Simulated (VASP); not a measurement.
# ZnSn2N3 (P4/mmm) in VASP: single point with PBE

Aim: the single point of ZnSn2N3 with PBE.

Everything below comes from runs of VASP 6.6.1. Logs are shortened: lines on timing, memory, paths and dates and some standing lists are left out, and cuts for length are marked.

## 1. The cell of the first run

The structure is tetragonal, space group P4/mmm (No. 123). The conventional cell has a = 4.065 Å, b = 4.065 Å, c = 6.839 Å, α = 90.00°, β = 90.00°, γ = 90.00°. Within 2.7 Å of Zn (site symmetry 4/mmm) lie 4 N at 2.03 Å. Within 3.8 Å of Sn (site symmetry 4/mmm) lie 4 N at 2.87 Å and 2 Sn at 3.42 Å. Sn (site symmetry 4/mmm) has 4 N at 2.03 Å within 2.7 Å. Within 2.7 Å of N (site symmetry mmm) lie 2 Zn at 2.03 Å and 2 Sn at 2.03 Å. N (site symmetry 4/mmm) has 4 Sn at 2.87 Å and 2 Zn at 3.42 Å within 3.8 Å.

The cell was generated, and may not be a known phase.

## 2. Single point, PBE

Contents of INCAR:

```
SYSTEM = ZnSn2N3
ALGO = Normal
EDIFF = 1E-6
ENCUT = 600
GGA = PE
GGA_COMPAT = .FALSE.
ISIF = 2
ISMEAR = 0
LASPH = .TRUE.
LCHARG = .FALSE.
LREAL = .FALSE.
LWAVE = .FALSE.
NBANDS = 36
NELM = 120
PREC = Accurate
SIGMA = 0.2
```

Contents of KPOINTS:

```
k-points
0
G
  4 4 3
  0 0 0
```

Contents of POSCAR:

```
ZnSn2N3
1.0
    4.0654077439      0.0000000000      0.0000000000
    0.0000000000      4.0654077439      0.0000000000
    0.0000000000      0.0000000000      6.8392479199
Zn Sn N
1 2 3
Direct
    0.0000000000      0.0000000000      0.0000000000
    0.5000000000      0.5000000000      0.5000000000
    0.5000000000      0.5000000000      0.0000000000
    0.5000000000      0.0000000000      0.0000000000
    0.0000000000      0.5000000000      0.0000000000
    0.0000000000      0.0000000000      0.5000000000
```

Potentials or basis: VASP PAW PBE potentials, release 64 (Zn, Sn_d, N).

Run with:

```
$ cat potpaw_PBE.64/Zn/POTCAR potpaw_PBE.64/Sn_d/POTCAR potpaw_PBE.64/N/POTCAR > POTCAR
$ mpirun -np 1 vasp_std > vasp.out
```

OUTCAR:

```text
SYSTEM = ZnSn2N3
   EDIFF = 1E-6
   ENCUT = 600
   GGA = PE
   ISIF = 2
   ISMEAR = 0
   LASPH = .TRUE.
   LREAL = .FALSE.
   NELM = 120
   PREC = Accurate

 ion  position               nearest neighbor table
   1  0.000  0.000  0.000-   4 2.03   5 2.03   5 2.03   4 2.03   3 2.87   3 2.87   3 2.87   3 2.87

   2  0.500  0.500  0.500-   3 3.42   3 3.42
   3  0.500  0.500  0.000-   4 2.03   5 2.03   4 2.03   5 2.03   1 2.87   1 2.87   1 2.87   1 2.87
                             2 3.42   2 3.42
   4  0.500  0.000  0.000-   1 2.03   3 2.03   3 2.03   1 2.03
   5  0.000  0.500  0.000-   1 2.03   3 2.03   1 2.03   3 2.03
   6  0.000  0.000  0.500-

  LATTYP: Found a simple tetragonal cell.
 ALAT       =     4.0654077439
 C/A-ratio  =     1.6823030679

  Lattice vectors:

 A1 = (   4.0654077439,   0.0000000000,   0.0000000000)
 A2 = (   0.0000000000,   4.0654077439,   0.0000000000)
 A3 = (   0.0000000000,   0.0000000000,   6.8392479199)

Analysis of symmetry for initial positions (statically):
=====================================================================
 Subroutine PRICEL returns:
 Original cell was already a primitive cell.

 Routine SETGRP: Setting up the symmetry group for a
 simple tetragonal supercell.

 Subroutine GETGRP returns: Found 16 space group operations
 (whereof 16 operations were pure point group operations)
 out of a pool of 16 trial point group operations.

The static configuration has the point symmetry D_4h.

Analysis of symmetry for dynamics (positions and initial velocities):
=====================================================================
 Subroutine PRICEL returns:
 Original cell was already a primitive cell.

 Routine SETGRP: Setting up the symmetry group for a
 simple tetragonal supercell.

 Subroutine GETGRP returns: Found 16 space group operations
 (whereof 16 operations were pure point group operations)
 out of a pool of 16 trial point group operations.

The dynamic configuration has the point symmetry D_4h.

 Subroutine INISYM returns: Found 16 space group operations
 (whereof 16 operations are pure point group operations),
 and found     1 'primitive' translations

----------------------------------------------------------------------------------------

                                     Primitive cell

  volume of cell :     113.0359

  direct lattice vectors                    reciprocal lattice vectors
     4.065407744  0.000000000  0.000000000     0.245977787  0.000000000  0.000000000
     0.000000000  4.065407744  0.000000000     0.000000000  0.245977787  0.000000000
     0.000000000  0.000000000  6.839247920     0.000000000  0.000000000  0.146214907

  length of vectors
     4.065407744  4.065407744  6.839247920     0.245977787  0.245977787  0.146214907

  position of ions in fractional coordinates (direct lattice)
     0.000000000  0.000000000  0.000000000
     0.500000000  0.500000000  0.500000000
     0.500000000  0.500000000  0.000000000
     0.500000000  0.000000000  0.000000000
     0.000000000  0.500000000  0.000000000
     0.000000000  0.000000000  0.500000000

  ion indices of the primitive-cell ions
   primitive index   ion index
                 1           1
                 2           2
                 3           3
                 4           4
                 5           5
                 6           6

----------------------------------------------------------------------------------------

 KPOINTS: k-points

Automatic generation of k-mesh.
 Grid dimensions read from file:
 generate k-points for:    4    4    3

 Generating k-lattice:

  Cartesian coordinates                     Fractional coordinates (reciprocal lattice)
     0.061494447  0.000000000  0.000000000     0.250000000  0.000000000  0.000000000
     0.000000000  0.061494447  0.000000000     0.000000000  0.250000000  0.000000000
     0.000000000  0.000000000  0.048738302     0.000000000  0.000000000  0.333333333

  Length of vectors
     0.061494447  0.061494447  0.048738302

  Shift w.r.t. Gamma in fractional coordinates (k-lattice)
     0.000000000  0.000000000  0.000000000

 Subroutine IBZKPT returns following result:
 ===========================================

 Found     12 irreducible k-points:

 Following reciprocal coordinates:
            Coordinates               Weight
  0.000000  0.000000  0.000000      1.000000
  0.250000  0.000000  0.000000      4.000000
  0.500000  0.000000  0.000000      2.000000
  0.250000  0.250000  0.000000      4.000000
  0.500000  0.250000  0.000000      4.000000
  0.500000  0.500000  0.000000      1.000000
  0.000000  0.000000  0.333333      2.000000
  0.250000  0.000000  0.333333      8.000000
  0.500000  0.000000  0.333333      4.000000
  0.250000  0.250000  0.333333      8.000000
  0.500000  0.250000  0.333333      8.000000
  0.500000  0.500000  0.333333      2.000000
   k-points           NKPTS =     12   k-points in BZ     NKDIM =     12   number of bands    NBANDS=     36
   number of dos      NEDOS =    301   number of ions     NIONS =      6
   total plane-waves  NPLWV =  57344
   dimension x,y,z NGX =    32 NGY =   32 NGZ =   56
   dimension x,y,z NGXF=    64 NGYF=   64 NGZF=  112
   ions per type =               1   2   3
   NGX,Y,Z   is equivalent  to a cutoff of  13.09, 13.09, 13.61 a.u.
   NGXF,Y,Z  is equivalent  to a cutoff of  26.17, 26.17, 27.22 a.u.
 SYSTEM =  ZnSn2N3
   PREC   = accura    normal or accurate (medium, high low for compatibility)
   ISTART =      0    job   : 0-new  1-cont  2-samecut
   ICHARG =      2    charge: 1-file 2-atom 10-const
   ISPIN  =      1    spin polarized calculation?
   LNONCOLLINEAR =      F non collinear calculations
   LSORBIT =      F    spin-orbit coupling
   LASPH  =      T    aspherical Exc in radial PAW
   ENCUT  =  600.0 eV  44.10 Ry    6.64 a.u.   8.12  8.12 13.66*2*pi/ulx,y,z
   NELM   =    120;   NELMIN=  2; NELMDL= -5     # of ELM steps
   EDIFF  = 0.1E-05   stopping-criterion for ELM
   LREAL  =      F    real-space projection
   EDIFFG = 0.1E-04   stopping-criterion for IOM
   NSW    =      0    number of steps for IOM
   IBRION =     -1    ionic relax: 0-MD 1-quasi-New 2-CG
   NFREE  =      0    steps in history (QN), initial steepest desc. (CG)
   ISIF   =      2    stress and relaxation
   ISYM   =      2    0-nonsym 1-usesym 2-fastsym
   POTIM  = 0.5000    time-step for ionic-motion
   TEBEG  =    0.0;   TEEND  =   0.0 temperature during run
   PSTRESS=    0.0 pullay stress
   NELECT =      55.0000    total number of electrons
   NUPDOWN=      -1.0000    fix difference up-down
   EMIN   =  10.00;   EMAX   =-10.00  energy-range for DOS
   EFERMI =   0.00;   METHOD = LEGACY
   ISMEAR =     0;   SIGMA  =   0.20  broadening in eV -4-tet -1-fermi 0-gaus
   EFERMI_NEDOS =   21; number of points for ismear=-14 and -15
   IALGO  =     38    algorithm
   IMIX   =      4    mixing-type and parameters
     AMIX     =   0.40;   BMIX     =  1.00
     AMIX_MAG =   1.60;   BMIX_MAG =  1.00
  volume/ion in A,a.u.               =      18.84       127.13
  Fermi-wavevector in a.u.,A,eV,Ry     =   1.287627  2.433263 22.558246  1.657984
  Thomas-Fermi vector in A             =   2.419630
   LORBIT       =      0    0 simple, 1 ext, 2 COOP (PROOUT), +10 PAW based schemes
   GGA     = PE    functional components
   LHFCALC =     F    Hartree Fock is set to
   AEXX    =    0.0000 exact exchange contribution
   IVDW    =     0    specifies the selected vdW correction
   LEPSILON=     F    determine dielectric tensor
   LRPA    =     F    only Hartree local field effects (RPA)
 non-spin polarized calculation
 Gauss-broadening in eV      SIGMA  =   0.20
  energy-cutoff  :      600.00
  volume of cell :      113.04
 maximum number of plane-waves:      3832
   NGX = 17   NGY = 17   NGZ = 27

 number of electron      55.0000005 magnetization

 Free energy of the ion-electron system (eV)
  ---------------------------------------------------
  ext. energy  EPLUGINS =         0.00000000
  ---------------------------------------------------
  free energy    TOTEN  =       -26.20912485 eV

  energy without entropy =      -26.11915630  energy(sigma->0) =      -26.16414058

 E-fermi :   3.7037     XC(G=0):  -9.5905

 val. band max:        3.6942170616   @ k =   0.5000   0.0000   0.0000
 cond. band min:       3.7103354997   @ k =   0.5000   0.2500   0.3333
 fundamental gap:      0.0161184380
 Fermi energy:         3.7037300651

 k-point     1 :       0.0000    0.0000    0.0000
  band No.  band energies     occupation
      1     -18.0707      2.00000
      2     -18.0572      2.00000
      3     -17.8965      2.00000
      4     -17.8612      2.00000
      5     -17.8612      2.00000
      6     -17.7730      2.00000
[... 28 lines left out ...]
     35      10.8360      0.00000
     36      11.7655      0.00000

 k-point     2 :       0.2500    0.0000    0.0000
  band No.  band energies     occupation
      1     -18.0621      2.00000
      2     -17.9760      2.00000
      3     -17.8839      2.00000
      4     -17.8640      2.00000
      5     -17.8610      2.00000
      6     -17.7659      2.00000
[... 28 lines left out ...]
     35      10.8399      0.00000
     36      12.2287      0.00000

 k-point     3 :       0.5000    0.0000    0.0000
  band No.  band energies     occupation
      1     -18.0574      2.00000
      2     -17.9200      2.00000
      3     -17.8669      2.00000
      4     -17.8608      2.00000
      5     -17.8394      2.00000
      6     -17.7586      2.00000
[... 28 lines left out ...]
     35       9.9069      0.00000
     36      12.4187      0.00000
[... 274 lines left out ...]
 k-point    11 :       0.5000    0.2500    0.3333
  band No.  band energies     occupation
      1     -17.9789      2.00000
      2     -17.8985      2.00000
      3     -17.8648      2.00000
      4     -17.8620      2.00000
      5     -17.8417      2.00000
      6     -17.7519      2.00000
[... 28 lines left out ...]
     35       9.5885      0.00000
     36      10.7829      0.00000

 k-point    12 :       0.5000    0.5000    0.3333
  band No.  band energies     occupation
      1     -17.9445      2.00000
      2     -17.8811      2.00000
      3     -17.8645      2.00000
      4     -17.8645      2.00000
      5     -17.7922      2.00000
      6     -17.7517      2.00000
[... 28 lines left out ...]
     35       9.2346      0.00000
     36      10.9638      0.00000

------------------------ aborting loop because EDIFF is reached ----------------------------------------

  FORCE on cell =-STRESS in cart. coord.  units (eV):
  Direction    XX          YY          ZZ          XY          YZ          ZX
  --------------------------------------------------------------------------------------
  -------------------------------------------------------------------------------------
  Total        0.3072408      0.3072408      0.1994962      0.0000000      0.0000000     -0.0000000
  in kB        4.3548469      4.3548469      2.8276692      0.0000000      0.0000000     -0.0000000
  external PRESSURE =       3.8457877 kB  Pullay stress =       0.0000000 kB

 VOLUME and BASIS-vectors are now :
 -----------------------------------------------------------------------------
  energy-cutoff  :      600.00
  volume of cell :      113.04
      direct lattice vectors                 reciprocal lattice vectors
     4.065407744  0.000000000  0.000000000     0.245977787  0.000000000  0.000000000
     0.000000000  4.065407744  0.000000000     0.000000000  0.245977787  0.000000000
     0.000000000  0.000000000  6.839247920     0.000000000  0.000000000  0.146214907

 POSITION                                       TOTAL-FORCE (eV/Angst)
 -----------------------------------------------------------------------------------
      0.00000      0.00000      0.00000         0.000000      0.000000      0.000000
      2.03270      2.03270      3.41962         0.000000      0.000000      0.000000
      2.03270      2.03270      0.00000         0.000000      0.000000      0.000000
      2.03270      0.00000      0.00000         0.000000      0.000000      0.000000
      0.00000      2.03270      0.00000         0.000000      0.000000      0.000000
      0.00000      0.00000      3.41962         0.000000      0.000000      0.000000
 -----------------------------------------------------------------------------------
    total drift:                                0.000000     -0.000000     -0.000000

  FREE ENERGIE OF THE ION-ELECTRON SYSTEM (eV)
  ---------------------------------------------------
  free  energy   TOTEN  =       -26.2091248520 eV

  energy  without entropy=      -26.1191563039  energy(sigma->0) =      -26.16414058
```

It took 73 s on 1 thread of Intel Xeon (Emerald Rapids), shared host; peak memory 0.25 GiB.

Results:

```yaml
Free_energy: -26.2091 eV
Pressure: 0.4 GPa
Band_gap_on_the_k_mesh: zero (an odd number of electrons rules out a gap without spin polarisation)
```

Levels at points of the mesh, in eV from the Fermi level:
| k point | band 23 | band 24 | band 25 | band 26 | band 27 | band 28 | band 29 | band 30 | band 31 | band 32 |
| --- | --- | --- | --- | --- | --- | --- | --- | --- | --- | --- |
| (0.00, 0.00, 0.00) | -1.98 | -1.98 | -0.96 | -0.96 | -0.87 | -0.71 | -0.45 | 1.45 | 2.65 | 5.05 |
| (0.50, 0.00, 0.00) | -2.93 | -2.68 | -2.21 | -0.23 | -0.01 | 0.72 | 0.75 | 1.17 | 3.44 | 3.96 |
| (0.50, 0.50, 0.00) | -2.47 | -1.22 | -1.22 | -1.12 | -0.29 | -0.20 | 1.28 | 4.22 | 4.22 | 4.98 |

Caveat: the k points lie up to 0.39 Å⁻¹ apart, too coarse for converged energies and pressures of a metal; spin-orbit coupling is left out, which moves the levels of the heavy elements; an odd number of electrons without spin polarisation forces a metal; a magnetic or distorted state may lie lower.
